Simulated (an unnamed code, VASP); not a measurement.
# Bi in VASP and in the unnamed code

```
CELL_PARAMETERS angstrom
-1.92942 1.98143 1.92942
2.03344 -1.98143 2.03344
1.92942 1.98143 -1.92942
ATOMIC_POSITIONS crystal
Bi 0.00000 0.00000 0.00000
```

Change from the starting cell: strain +0.0525 x Voigt [0, 0, 0, 0, 1, 0], atoms carried along.

Alike in both runs: task single point; functional PBEsol; k mesh 18 × 18 × 18; occupations gaussian, width 0.15 eV; no spin polarisation.

```csv
,VASP,unnamed code
version,VASP 6.6.1,unnamed code
potentials or method,"VASP PAW PBE potentials, release 64 (Bi_d)","scalar-relativistic, plane waves, PAW"
plane-wave cutoff (eV),520,420
valence electrons in the cell,15,15
```

VASP gave:

| Item | Value |
| --- | --- |
| gap on the k mesh at the Fermi level (eV) | none |
| pressure (GPa) | -1.9 |
| traceless stress, the component that is largest in VASP (GPa) | -1.17 |

**Question.** Estimate the unnamed code's values.

**Answer.** gap on the k mesh at the Fermi level (eV): none; pressure (GPa): -1.8; traceless stress, the component that is largest in VASP (GPa): -1.16.

VASP's potentials were made for PBE, not for PBEsol. A gap of «none» marks a metal or a gap that the smearing closes. The functional is the same, so the differences come from potentials, cutoffs and numerics.

Neither program's run includes spin-orbit coupling.
